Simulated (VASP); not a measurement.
Set up this calculation in VASP 6.6.1, as the native input.

* Task: single point
* Functional: LDA
* Potentials or basis: VASP PAW LDA potentials, release 64 (Ta_pv, Sn_d, O)
* Cutoff: 600 eV
* k mesh: 12 × 12 × 12
* Occupations: gaussian, width 0.15 eV
* Spin: no spin polarisation
* Dipole correction: no
* Further INCAR settings: ALGO = Normal; EDIFF = 1e-06; NBANDS = 30

The structure of TaSnO3 lies in POSCAR:

```
TaSnO3
1.0
    3.8800000000      0.0000000000      0.0000000000
    0.0000000000      3.8800000000      0.0000000000
    0.0000000000      0.0000000000      3.8800000000
Ta Sn O
1 1 3
Direct
    0.5000000000      0.5000000000      0.5000000000
    0.0000000000      0.0000000000      0.0000000000
    0.0000000000      0.5000000000      0.5000000000
    0.5000000000      0.0000000000      0.5000000000
    0.5000000000      0.5000000000      0.0000000000
```

These files were run (other wordings do the same):

INCAR

```
PREC = Accurate
ENCUT = 600
EDIFF = 1E-6
ISMEAR = 0
SIGMA = 0.15
LREAL = F
LASPH = T
NELM = 120
ALGO = Normal
ISIF = 2
LWAVE = F
LCHARG = F
GGA = CA
NBANDS = 30
GGA_COMPAT = F
```

KPOINTS

```
regular mesh
0
Gamma
  12 12 12
```

Potentials or basis: VASP PAW LDA potentials, release 64 (Ta_pv, Sn_d, O).

Launch:

```sh
$ cat potpaw_LDA.64/Ta_pv/POTCAR potpaw_LDA.64/Sn_d/POTCAR potpaw_LDA.64/O/POTCAR > POTCAR
$ mpirun -np 1 vasp_std > vasp.out
```

Results of the run:

```
Pressure               : 24.6 GPa
Band gap on the k mesh : zero (an odd number of electrons rules out a gap without spin polarisation)
```

Caveat: the cell stands under pressure; spin-orbit coupling is left out, which moves the levels of the heavy elements; an odd number of electrons without spin polarisation forces a metal; a magnetic or distorted state may lie lower.

Wall time 84 s on 1 thread of Intel(R) Xeon(R) Processor (Emerald Rapids), with other jobs on the host, peak memory 0.28 GiB.
